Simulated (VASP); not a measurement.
# Hf (P6_3/mmc) in VASP: single point with PBE

Aim: the single point of Hf with PBE.

Program: VASP 6.6.1. These are calculated values, not measurements. Logs are shortened: lines on timing, memory, paths and dates and some standing lists are left out, and cuts for length are marked.

## (1) The cell of the first run

Symmetry: P6_3/mmc, No. 194, hexagonal system. Conventional cell: a = 3.206 Å, b = 3.206 Å, c = 5.061 Å, α = 90.00°, β = 90.00°, γ = 120.00°. Within 4.1 Å of Hf (site symmetry -6m2) lie 12 Hf at 3.14 to 3.21 Å.

## (2) Single point, PBE

Input file INCAR:

```
ALGO = Normal
EDIFF = 1E-6
ENCUT = 520
GGA = PE
ISIF = 2
ISMEAR = 1
LASPH = T
LCHARG = F
LREAL = Auto
LWAVE = F
NBANDS = 94
NELM = 80
PREC = Accurate
SIGMA = 0.1
```

Input file KPOINTS:

```
k-points
0
Gamma
  6 6 4
```

Input file POSCAR:

```
Hf
1.0
    6.4112933573      0.0000000000      0.0000000000
   -3.2056466787      5.5523429186      0.0000000000
    0.0000000000      0.0000000000     10.1215442020
Hf
16
Direct
    0.1666666666      0.3333333334      0.1250000000
    0.3333333334      0.1666666666      0.3750000000
    0.1666666666      0.3333333334      0.6250000000
    0.3333333334      0.1666666666      0.8750000000
    0.1666666666      0.8333333333      0.1250000000
    0.3333333334      0.6666666666      0.3750000000
    0.1666666666      0.8333333333      0.6250000000
    0.3333333334      0.6666666666      0.8750000000
    0.6666666666      0.3333333334      0.1250000000
    0.8333333333      0.1666666666      0.3750000000
    0.6666666666      0.3333333334      0.6250000000
    0.8333333333      0.1666666666      0.8750000000
    0.6666666666      0.8333333333      0.1250000000
    0.8333333333      0.6666666666      0.3750000000
    0.6666666666      0.8333333333      0.6250000000
    0.8333333333      0.6666666666      0.8750000000
```

Potentials or basis: VASP PAW PBE potentials, release 64 (Hf_pv).

The run is started by

```bash
$ cat potpaw_PBE.64/Hf_pv/POTCAR > POTCAR
$ mpirun -np 1 vasp_std > vasp.out
```

OUTCAR:

```text
EDIFF = 1E-6
   ENCUT = 520
   GGA = PE
   ISIF = 2
   ISMEAR = 1
   LASPH = T
   LREAL = Auto
   NELM = 80
   PREC = Accurate

 ion  position               nearest neighbor table
   1  0.167  0.333  0.125-   6 3.14   8 3.14  10 3.14  12 3.14   2 3.14   4 3.14   5 3.21  13 3.21
                             9 3.21   9 3.21  13 3.21   5 3.21
   2  0.333  0.167  0.375-   9 3.14  11 3.14   5 3.14   7 3.14   1 3.14   3 3.14  10 3.21  14 3.21
                             6 3.21   6 3.21  14 3.21  10 3.21
   3  0.167  0.333  0.625-   6 3.14   8 3.14  10 3.14  12 3.14   2 3.14   4 3.14   7 3.21  15 3.21
                            11 3.21  11 3.21  15 3.21   7 3.21
   4  0.333  0.167  0.875-   9 3.14  11 3.14   5 3.14   7 3.14   1 3.14   3 3.14  12 3.21  16 3.21
                             8 3.21   8 3.21  16 3.21  12 3.21
   5  0.167  0.833  0.125-  14 3.14  16 3.14   2 3.14   4 3.14   6 3.14   8 3.14   1 3.21   9 3.21
                            13 3.21  13 3.21   9 3.21   1 3.21
   6  0.333  0.667  0.375-  13 3.14  15 3.14   1 3.14   3 3.14   5 3.14   7 3.14  14 3.21  10 3.21
                             2 3.21   2 3.21  10 3.21  14 3.21
   7  0.167  0.833  0.625-  14 3.14  16 3.14   2 3.14   4 3.14   6 3.14   8 3.14   3 3.21  11 3.21
                            15 3.21  15 3.21  11 3.21   3 3.21
   8  0.333  0.667  0.875-  13 3.14  15 3.14   1 3.14   3 3.14   5 3.14   7 3.14  16 3.21  12 3.21
                             4 3.21   4 3.21  12 3.21  16 3.21
   9  0.667  0.333  0.125-   2 3.14   4 3.14  14 3.14  16 3.14  10 3.14  12 3.14  13 3.21   5 3.21
[... 22 lines left out ...]
 A1 = (   6.4112933573,   0.0000000000,   0.0000000000)
 A2 = (  -3.2056466787,   5.5523429186,   0.0000000000)
 A3 = (   0.0000000000,   0.0000000000,  10.1215442020)

Analysis of symmetry for initial positions (statically):
=====================================================================
 Subroutine PRICEL returns following result:

  LATTYP: Found a hexagonal cell.
 ALAT       =     3.2056466793
 C/A-ratio  =     1.5787055179

  Lattice vectors:

 A1 = (   3.2056466793,   0.0000000000,   0.0000000000)
 A2 = (  -1.6028233394,   2.7761714593,   0.0000000000)
 A3 = (   0.0000000000,   0.0000000000,   5.0607721010)

   8 primitive cells build up your supercell.

 Routine SETGRP: Setting up the symmetry group for a
 hexagonal supercell.

 Subroutine GETGRP returns: Found 24 space group operations
 (whereof 12 operations were pure point group operations)
 out of a pool of 24 trial point group operations.

The static configuration has the point symmetry D_3d.
 The point group associated with its full space group is D_6h.

Analysis of symmetry for dynamics (positions and initial velocities):
[... 130 lines left out ...]
   NELECT =     160.0000    total number of electrons
   NUPDOWN=      -1.0000    fix difference up-down
   EMIN   =  10.00;   EMAX   =-10.00  energy-range for DOS
   EFERMI =   0.00;   METHOD = LEGACY
   ISMEAR =     1;   SIGMA  =   0.10  broadening in eV -4-tet -1-fermi 0-gaus
   EFERMI_NEDOS =   21; number of points for ismear=-14 and -15
   IALGO  =     38    algorithm
   IMIX   =      4    mixing-type and parameters
     AMIX     =   0.40;   BMIX     =  1.00
     AMIX_MAG =   1.60;   BMIX_MAG =  1.00
  volume/ion in A,a.u.               =      22.52       151.97
  Fermi-wavevector in a.u.,A,eV,Ry     =   1.248989  2.360247 21.224726  1.559973
  Thomas-Fermi vector in A             =   2.383050
   LORBIT       =      0    0 simple, 1 ext, 2 COOP (PROOUT), +10 PAW based schemes
   GGA     = PE    functional components
   LHFCALC =     F    Hartree Fock is set to
   AEXX    =    0.0000 exact exchange contribution
   IVDW    =     0    specifies the selected vdW correction
   LEPSILON=     F    determine dielectric tensor
   LRPA    =     F    only Hartree local field effects (RPA)
 non-spin polarized calculation
 Methfessel and Paxton  Order N= 1 SIGMA  =   0.10
  energy-cutoff  :      520.00
  volume of cell :      360.30
 maximum number of plane-waves:      9744
 NGX is ok and might be reduce to    48

 number of electron     160.0000039 magnetization

 Free energy of the ion-electron system (eV)
  ---------------------------------------------------
  ext. energy  EPLUGINS =         0.00000000
  ---------------------------------------------------
  free energy    TOTEN  =      -158.79120424 eV

  energy without entropy =     -158.78096656  energy(sigma->0) =     -158.78779168

 E-fermi :   4.9049     XC(G=0): -11.2535

 val. band max:        4.9029967577   @ k =   0.1667   0.1667   0.0000
 cond. band min:       4.9230257146   @ k =   0.3333   0.3333   0.5000
 fundamental gap:      0.0200289569
 Fermi energy:         4.9049179141

 k-point     1 :       0.0000    0.0000    0.0000
  band No.  band energies     occupation
      1     -26.2098      2.00000
      2     -26.1076      2.00000
      3     -26.1076      2.00000
      4     -26.1076      2.00000
      5     -26.1076      2.00000
      6     -26.1076      2.00000
[... 1984 lines left out ...]
     91       5.9040     -0.00000
     92       5.9040     -0.00000
 [bands above 92 left out]

------------------------ aborting loop because EDIFF is reached ----------------------------------------

  FORCE on cell =-STRESS in cart. coord.  units (eV):
  Direction    XX          YY          ZZ          XY          YZ          ZX
  --------------------------------------------------------------------------------------
  -------------------------------------------------------------------------------------
  Total       -0.9794444     -0.9794444     -0.4144712      0.0000000      0.0000000      0.0000000
  in kB       -4.3553361     -4.3553361     -1.8430462      0.0000000      0.0000000      0.0000000
  external PRESSURE =      -3.5179062 kB  Pullay stress =       0.0000000 kB

 VOLUME and BASIS-vectors are now :
 -----------------------------------------------------------------------------
  energy-cutoff  :      520.00
  volume of cell :      360.30
      direct lattice vectors                 reciprocal lattice vectors
     6.411293357  0.000000000  0.000000000     0.155974769  0.090052075  0.000000000
    -3.205646679  5.552342919  0.000000000     0.000000000  0.180104150  0.000000000
     0.000000000  0.000000000 10.121544202     0.000000000  0.000000000  0.098799154

 POSITION                                       TOTAL-FORCE (eV/Angst)
 -----------------------------------------------------------------------------------
     -0.00000      1.85078      1.26519        -0.000000     -0.000000      0.000000
      1.60282      0.92539      3.79558         0.000000      0.000000     -0.000000
     -0.00000      1.85078      6.32597        -0.000000      0.000000      0.000000
      1.60282      0.92539      8.85635         0.000000      0.000000      0.000000
     -1.60282      4.62695      1.26519        -0.000000     -0.000000      0.000000
      0.00000      3.70156      3.79558         0.000000      0.000000      0.000000
[... 8 lines left out ...]
      1.60282      4.62695      6.32597        -0.000000     -0.000000     -0.000000
      3.20565      3.70156      8.85635         0.000000     -0.000000      0.000000
 -----------------------------------------------------------------------------------
    total drift:                                0.000000      0.000001     -0.000000

  FREE ENERGIE OF THE ION-ELECTRON SYSTEM (eV)
  ---------------------------------------------------
  free  energy   TOTEN  =      -158.7912042446 eV

  energy  without entropy=     -158.7809665643  energy(sigma->0) =     -158.78779168
```

It took 24 min on 1 thread of Intel Xeon (Emerald Rapids), shared host; peak memory 0.72 GiB.

Results:

```yaml
Free_energy: -158.7912 eV
Pressure: -0.4 GPa
Band_gap_on_the_k_mesh: zero (bands 80 and 81 overlap by 1.22 eV)
```

Caveat: spin-orbit coupling is left out, which moves the levels of the heavy elements.

The gap in the log of VASP goes by the Fermi energy; the results here count the filled bands.